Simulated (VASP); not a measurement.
# PbO2 in VASP: settings compared, part 2 of 2

VASP 6.6.1. The steps go on from the part before.

## Step 3: Single point, LDA

This run uses another cell than the first one.

INCAR reads:

```
SYSTEM = PbO2
ALGO = Normal ; DIPOL = 0.5 0.5 0.313
EDIFF = 1E-6 ; ENCUT = 520
IDIPOL = 3 ; ISIF = 2
ISMEAR = -1 ; LASPH = .True.
LCHARG = .False. ; LDIPOL = .True.
LREAL = .False. ; LWAVE = .False.
NBANDS = 20 ; NELM = 100
PREC = Accurate ; SIGMA = 0.02
```

KPOINTS reads:

```
k-points
0
Gamma
  12 12 1
  0 0 0
```

POSCAR reads:

```
PbO2
1.0
    3.3423034599      0.0000000000      0.0000000000
   -1.6711517299      2.8945197034      0.0000000000
    0.0000000000      0.0000000000     28.7887581544
Pb O
1 2
Direct
    0.0000000000      0.0000000000      0.3126220295
    0.3333333333      0.6666666667      0.3486340209
    0.6666666667      0.3333333333      0.2766100381
```

Potentials or basis: VASP PAW LDA potentials, release 64 (Pb_d, O).

Run with:

```console
cat potpaw_LDA.64/Pb_d/POTCAR potpaw_LDA.64/O/POTCAR > POTCAR
mpirun -np 1 vasp_std > vasp.out
```

OUTCAR:

```text
SYSTEM = PbO2
   EDIFF = 1E-6
   ENCUT = 520
   ISIF = 2
   ISMEAR = -1
   LASPH = .True.
   LREAL = .False.
   NELM = 100
   PREC = Accurate

 ion  position               nearest neighbor table
   1  0.000  0.000  0.313-   3 2.19   2 2.19   3 2.19   2 2.19   3 2.19   2 2.19
   2  0.333  0.667  0.349-   1 2.19   1 2.19   1 2.19
   3  0.667  0.333  0.277-   1 2.19   1 2.19   1 2.19

  LATTYP: Found a hexagonal cell.
 ALAT       =     3.3423034599
 C/A-ratio  =     8.6134483298

  Lattice vectors:

 A1 = (   3.3423034599,   0.0000000000,   0.0000000000)
 A2 = (  -1.6711517299,   2.8945197034,   0.0000000000)
 A3 = (   0.0000000000,   0.0000000000,  28.7887581544)

Analysis of symmetry for initial positions (statically):
=====================================================================
 Subroutine PRICEL returns:
 Original cell was already a primitive cell.

 Routine SETGRP: Setting up the symmetry group for a
 hexagonal supercell.

 Subroutine GETGRP returns: Found 12 space group operations
 (whereof  6 operations were pure point group operations)
 out of a pool of 24 trial point group operations.

The static configuration has the point symmetry C_3v.
 The point group associated with its full space group is D_3d.

Analysis of symmetry for dynamics (positions and initial velocities):
=====================================================================
 Subroutine PRICEL returns:
 Original cell was already a primitive cell.

 Routine SETGRP: Setting up the symmetry group for a
 hexagonal supercell.

 Subroutine GETGRP returns: Found 12 space group operations
 (whereof  6 operations were pure point group operations)
 out of a pool of 24 trial point group operations.

The dynamic configuration has the point symmetry C_3v.
 The point group associated with its full space group is D_3d.

 Subroutine INISYM returns: Found 12 space group operations
 (whereof  6 operations are pure point group operations),
 and found     1 'primitive' translations

[... 115 lines left out ...]
   GGA     = CA    functional components
   LHFCALC =     F    Hartree Fock is set to
   AEXX    =    0.0000 exact exchange contribution
   IVDW    =     0    specifies the selected vdW correction
   LEPSILON=     F    determine dielectric tensor
   LRPA    =     F    only Hartree local field effects (RPA)
 non-spin polarized calculation
  energy-cutoff  :      520.00
  volume of cell :      278.51
 maximum number of plane-waves:      7530
 NGX is ok and might be reduce to    28
   NGX = 13   NGY = 13   NGZ =107

 dipolmoment           0.000000      0.000000     -0.000000 electrons x Angstroem

 number of electron      26.0000012 magnetization

 dipolmoment           0.000000      0.000000      0.000000 electrons x Angstroem

 Free energy of the ion-electron system (eV)
  ---------------------------------------------------
  ext. energy  EPLUGINS =         0.00000000
  ---------------------------------------------------
  free energy    TOTEN  =       -17.80241944 eV

  energy without entropy =      -17.80241944  energy(sigma->0) =      -17.80241944

 E-fermi :  -6.0687     XC(G=0):  -2.0432

 val. band max:       -6.5890999101   @ k =   0.4167   0.1667   0.0000
 cond. band min:      -5.1223612806   @ k =   0.0000   0.0000   0.0000
 fundamental gap:      1.4667386295
 Fermi energy:        -6.0687304990

 k-point     1 :       0.0000    0.0000    0.0000
  band No.  band energies     occupation
      1     -24.5042      2.00000
      2     -22.3182      2.00000
      3     -21.7638      2.00000
      4     -21.7638      2.00000
      5     -21.3388      2.00000
      6     -21.3265      2.00000
[... 426 lines left out ...]
     19       5.6610      0.00000
     20       5.7022      0.00000

------------------------ aborting loop because EDIFF is reached ----------------------------------------

 vacuum level on the upper side and lower side of the slab       (xc-potential included)        -0.007        -0.007

  FORCE on cell =-STRESS in cart. coord.  units (eV):
  Direction    XX          YY          ZZ          XY          YZ          ZX
  --------------------------------------------------------------------------------------
  -------------------------------------------------------------------------------------
  Total        0.1880907      0.1880907      0.0412933      0.0000000      0.0000000      0.0000000
  in kB        1.0820132      1.0820132      0.2375443      0.0000000      0.0000000      0.0000000
  external PRESSURE =       0.8005236 kB  Pullay stress =       0.0000000 kB

 VOLUME and BASIS-vectors are now :
 -----------------------------------------------------------------------------
  energy-cutoff  :      520.00
  volume of cell :      278.51
      direct lattice vectors                 reciprocal lattice vectors
     3.342303460  0.000000000  0.000000000     0.299194855  0.172740230  0.000000000
    -1.671151730  2.894519703  0.000000000     0.000000000  0.345480460  0.000000000
     0.000000000  0.000000000 28.788758154     0.000000000  0.000000000  0.034735781

 POSITION                                       TOTAL-FORCE (eV/Angst)
 -----------------------------------------------------------------------------------
      0.00000      0.00000      9.00000        -0.000000      0.000000     -0.000000
     -0.00000      1.92968     10.03674         0.000000     -0.000000      0.046288
      1.67115      0.96484      7.96326        -0.000000      0.000000     -0.046288
 -----------------------------------------------------------------------------------
    total drift:                               -0.000000      0.000000     -0.000030

  FREE ENERGIE OF THE ION-ELECTRON SYSTEM (eV)
  ---------------------------------------------------
  free  energy   TOTEN  =       -17.8024194405 eV

  energy  without entropy=      -17.8024194405  energy(sigma->0) =      -17.80241944

 vacuum level on the upper side and lower side of the slab         1.832         1.832
```

OSZICAR:

```text
N       E                     dE             d eps       ncg     rms          rms(c)
DAV:   1     0.261952349578E+03    0.26195E+03   -0.10767E+04   848   0.993E+02
DAV:   2     0.189529984306E+02   -0.24300E+03   -0.23220E+03   976   0.278E+02
DAV:   3    -0.194203804501E+02   -0.38373E+02   -0.37646E+02  1016   0.127E+02
DAV:   4    -0.205239052989E+02   -0.11035E+01   -0.11022E+01   972   0.293E+01
[... 10 lines left out ...]
DAV:  15    -0.178023833185E+02   -0.33170E-04   -0.30118E-06   824   0.102E-02    0.233E-03
DAV:  16    -0.178024015855E+02   -0.18267E-04   -0.86875E-07   808   0.567E-03    0.869E-04
DAV:  17    -0.178024093156E+02   -0.77301E-05   -0.16692E-07   860   0.251E-03    0.137E-03
DAV:  18    -0.178024188691E+02   -0.95536E-05   -0.68742E-07   784   0.649E-03    0.946E-04
DAV:  19    -0.178024194405E+02   -0.57133E-06   -0.31676E-08   900   0.199E-03
   1 F= -.17802419E+02 E0= -.17802419E+02  d E =-.102704E-11
```

It took 5.9 min on 1 thread of Intel Xeon 8259CL, shared host; peak memory 0.36 GiB.

Results:

```yaml
Free_energy: -17.8024 eV
Largest_force: 0.046 eV/Å
Band_gap_on_the_k_mesh: 1.47 eV (least direct gap 1.77 eV)
```

Forces in eV/Å, atoms in the order of the input:
```
Pb   0.000  0.000  0.000
O    0.000  0.000  0.046
O    0.000  0.000 -0.046
```

Caveat: spin-orbit coupling is left out, which moves the levels of the heavy elements.

## Step 4: Single point, PBE

This run uses another cell than the first one.

INCAR reads:

```
SYSTEM = PbO2
ALGO = Normal
DIPOL = 0.5 0.5 0.313
EDIFF = 1E-6
ENCUT = 520
GGA = PE
IDIPOL = 3
ISIF = 2
ISMEAR = -1
LASPH = .TRUE.
LCHARG = .FALSE.
LDIPOL = .TRUE.
LREAL = .FALSE.
LWAVE = .FALSE.
NBANDS = 20
NELM = 80
PREC = Accurate
SIGMA = 0.02
```

KPOINTS reads:

```
k-points
0
G
  12 12 1
  0 0 0
```

POSCAR reads:

```
PbO2
1.0
    3.3690072220      0.0000000000      0.0000000000
   -1.6845036110      2.9176458398      0.0000000000
    0.0000000000      0.0000000000     28.7887581544
Pb O
1 2
Direct
    0.0000000000      0.0000000000      0.3126220295
    0.3333333333      0.6666666667      0.3487509888
    0.6666666667      0.3333333333      0.2764930702
```

Potentials or basis: VASP PAW PBE potentials, release 64 (Pb_d, O).

Run with:

```console
cat potpaw_PBE.64/Pb_d/POTCAR potpaw_PBE.64/O/POTCAR > POTCAR
mpirun -np 1 vasp_std > vasp.out
```

OUTCAR:

```text
SYSTEM = PbO2
   EDIFF = 1E-6
   ENCUT = 520
   GGA = PE
   ISIF = 2
   ISMEAR = -1
   LASPH = .TRUE.
   LREAL = .FALSE.
   NELM = 80
   PREC = Accurate

 ion  position               nearest neighbor table
   1  0.000  0.000  0.313-   2 2.21   3 2.21   3 2.21   2 2.21   3 2.21   2 2.21
   2  0.333  0.667  0.349-   1 2.21   1 2.21   1 2.21
   3  0.667  0.333  0.276-   1 2.21   1 2.21   1 2.21

  LATTYP: Found a hexagonal cell.
 ALAT       =     3.3690072220
 C/A-ratio  =     8.5451755539

  Lattice vectors:

 A1 = (   3.3690072220,   0.0000000000,   0.0000000000)
 A2 = (  -1.6845036110,   2.9176458398,   0.0000000000)
 A3 = (   0.0000000000,   0.0000000000,  28.7887581544)

Analysis of symmetry for initial positions (statically):
=====================================================================
 Subroutine PRICEL returns:
 Original cell was already a primitive cell.

 Routine SETGRP: Setting up the symmetry group for a
 hexagonal supercell.

 Subroutine GETGRP returns: Found 12 space group operations
 (whereof  6 operations were pure point group operations)
[... 167 lines left out ...]

 val. band max:       -6.2670625450   @ k =   0.4167   0.1667   0.0000
 cond. band min:      -4.8524465613   @ k =   0.0000   0.0000   0.0000
 fundamental gap:      1.4146159837
 Fermi energy:        -5.7923720284

 k-point     1 :       0.0000    0.0000    0.0000
  band No.  band energies     occupation
      1     -24.2160      2.00000
      2     -22.2521      2.00000
      3     -21.4453      2.00000
      4     -21.4453      2.00000
      5     -21.0980      2.00000
      6     -21.0727      2.00000
[... 426 lines left out ...]
     19       5.9340      0.00000
     20       5.9342      0.00000

------------------------ aborting loop because EDIFF is reached ----------------------------------------

 vacuum level on the upper side and lower side of the slab       (xc-potential included)        -0.007        -0.007

  FORCE on cell =-STRESS in cart. coord.  units (eV):
  Direction    XX          YY          ZZ          XY          YZ          ZX
  --------------------------------------------------------------------------------------
  -------------------------------------------------------------------------------------
  Total        1.8995406      1.8995406      0.9432588      0.0000000      0.0000000      0.0000000
  in kB       10.7547848     10.7547848      5.3405257      0.0000000      0.0000000      0.0000000
  external PRESSURE =       8.9500317 kB  Pullay stress =       0.0000000 kB

 VOLUME and BASIS-vectors are now :
 -----------------------------------------------------------------------------
  energy-cutoff  :      520.00
  volume of cell :      282.98
      direct lattice vectors                 reciprocal lattice vectors
     3.369007222  0.000000000  0.000000000     0.296823347  0.171371039  0.000000000
    -1.684503611  2.917645840  0.000000000     0.000000000  0.342742079  0.000000000
     0.000000000  0.000000000 28.788758154     0.000000000  0.000000000  0.034735781

 POSITION                                       TOTAL-FORCE (eV/Angst)
 -----------------------------------------------------------------------------------
      0.00000      0.00000      9.00000         0.000000      0.000000     -0.000000
     -0.00000      1.94510     10.04011         0.000000     -0.000000      0.481631
      1.68450      0.97255      7.95989        -0.000000      0.000000     -0.481631
 -----------------------------------------------------------------------------------
    total drift:                                0.000000      0.000000     -0.000031

  FREE ENERGIE OF THE ION-ELECTRON SYSTEM (eV)
  ---------------------------------------------------
  free  energy   TOTEN  =       -15.6016825032 eV

  energy  without entropy=      -15.6016825032  energy(sigma->0) =      -15.60168250

 vacuum level on the upper side and lower side of the slab         1.793         1.793
```

stdout:

```text
POSCAR found type information on POSCAR PbO
 POSCAR found :  2 types and       3 ions
 scaLAPACK will be used
 LDA part: xc-table for (Slater+PW92), standard interpolation
 POSCAR, INCAR and KPOINTS ok, starting setup
 FFT: planning ... GRIDC
 FFT: planning ... GRID_SOFT
 FFT: planning ... GRID
 WAVECAR not read
 entering main loop
```

Run time: 6.7 min. Hardware: 1 thread of Intel Xeon 8259CL, shared host; peak memory 0.45 GiB.

What came out:

```yaml
Free_energy: -15.6017 eV
Largest_force: 0.482 eV/Å
Band_gap_on_the_k_mesh: 1.41 eV (least direct gap 1.74 eV)
```

Forces on the atoms (eV/Å):
```
Pb   0.000  0.000  0.000
O    0.000  0.000  0.482
O    0.000  0.000 -0.482
```

Caveat: spin-orbit coupling is left out, which moves the levels of the heavy elements.

## Step 5: Summary

```csv
level,potentials or basis,cell,k mesh,grid for exact exchange (PRECFOCK),share of exact exchange,screening parameter,gap on the mesh (eV),largest force (eV/Å)
HSE06,"VASP PAW PBE potentials, release 64 (Pb_d, O)","a = 3.350, b = 3.350, c = 28.789 Å, angles 90.0, 90.0, 120.0°, 3 atoms, atomic positions A",6 × 6 × 1,Normal,0.25,0.2079 1/Å,2.58,0.04
LDA,"VASP PAW LDA potentials, release 64 (Pb_d, O)","a = 3.342, b = 3.342, c = 28.789 Å, angles 90.0, 90.0, 120.0°, 3 atoms, atomic positions B",12 × 12 × 1,-,-,-,1.47,0.05
PBE,"VASP PAW PBE potentials, release 64 (Pb_d, O)","a = 3.369, b = 3.369, c = 28.789 Å, angles 90.0, 90.0, 120.0°, 3 atoms, atomic positions C",12 × 12 × 1,-,-,-,1.41,0.48
```

Alike in all rows: task single point; no spin polarisation; cutoff (eV) 520; smearing fermi-dirac 0.02 eV.

Caveats: spin-orbit coupling is left out, which moves the levels of the heavy elements; the PAW data sets were made with another functional, which shifts forces and pressure a little (at least some runs).

Absolute energies hang on the potentials; compare differences alone.
